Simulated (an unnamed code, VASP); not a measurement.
One calculation of Cu, two programs

INCAR

```
SYSTEM = Cu
ALGO = Normal
EDIFF = 1E-6
ENCUT = 520
GGA = CA
ISIF = 2
ISMEAR = 0
LASPH = .TRUE.
LCHARG = .FALSE.
LREAL = .FALSE.
LWAVE = .FALSE.
NBANDS = 12
NELM = 60
PREC = Accurate
SIGMA = 0.15
```

Contents of KPOINTS:

```
k-points
0
G
  22 22 22
  0 0 0
```

File POSCAR:

```
Cu
1.0
   -1.4452500000      1.4452500000      1.3410790181
    1.4452500000     -1.4452500000      1.3410790181
    1.4452500000      1.4452500000     -1.3410790181
Cu
1
Direct
    0.0000000000      0.0000000000      0.0000000000
```

Input for the unnamed code:

```yaml
crystal:
  lattice:
    - [-1.44525, 1.44525, 1.3410790181]
    - [1.44525, -1.44525, 1.3410790181]
    - [1.44525, 1.44525, -1.3410790181]
  atoms:
    - { symbol: Cu, position: [0.0, 0.0, 0.0] }
basis:
  ecutwfc: 520.0
kpoints:
  mp_grid: { grid: [22, 22, 22] }
hamiltonian:
  xc: lda
  pseudopotentials: { kind: paw, paw: { folder: soft_1 } }
scf:
  occupations: { method: gaussian, width: 0.15 }
output:
  forces: true
  stress: true
  eigenvalues: true
```

Alike in both runs: task single point; functional LDA; k mesh 22 × 22 × 22; occupations gaussian, width 0.15 eV; no spin polarisation.

|  | VASP | unnamed code |
| --- | --- | --- |
| version | VASP 6.6.1 | unnamed code |
| potentials or method | VASP PAW LDA potentials, release 64 (Cu), cutoff 520 eV | scalar-relativistic, plane waves, PAW |
| valence electrons in the cell | 11 | 19 |

```csv
,VASP,unnamed code,unnamed code less VASP
gap on the k mesh at the Fermi level (eV),none,none,-
pressure (GPa),-3.4,-4.3,-0.90
"traceless stress, the component that is largest in VASP (GPa)",0.20,0.19,-0.015
```

LDA's correlation is that of Perdew and Zunger in VASP and of Perdew and Wang (1992) in the unnamed code. A gap of «none» marks a metal or a gap that the smearing closes. VASP's potentials hold 11 valence electrons a cell and the unnamed code's 19, so a difference there can come from the potentials and not from the codes.

How long it took:

|  | unnamed code | VASP |
| --- | --- | --- |
| wall time | 3.4 s | not given |
| run on | 1 thread | 1 core |
| processor | AMD EPYC 9R45 (Zen 5) | Intel Xeon 6975P-C (Granite Rapids) |
| launch command | `dft run input.yaml --threads 1 --pin off --max-ram 2048MiB --backend cpu --events-out ev --progress --plain --runs-dir out` | `mpirun -np 1 vasp_std > vasp.out` |

Each time is that of a single run on a host shared with other jobs, which can slow it. A time includes anything else that the run computed. The unnamed code was a development build.
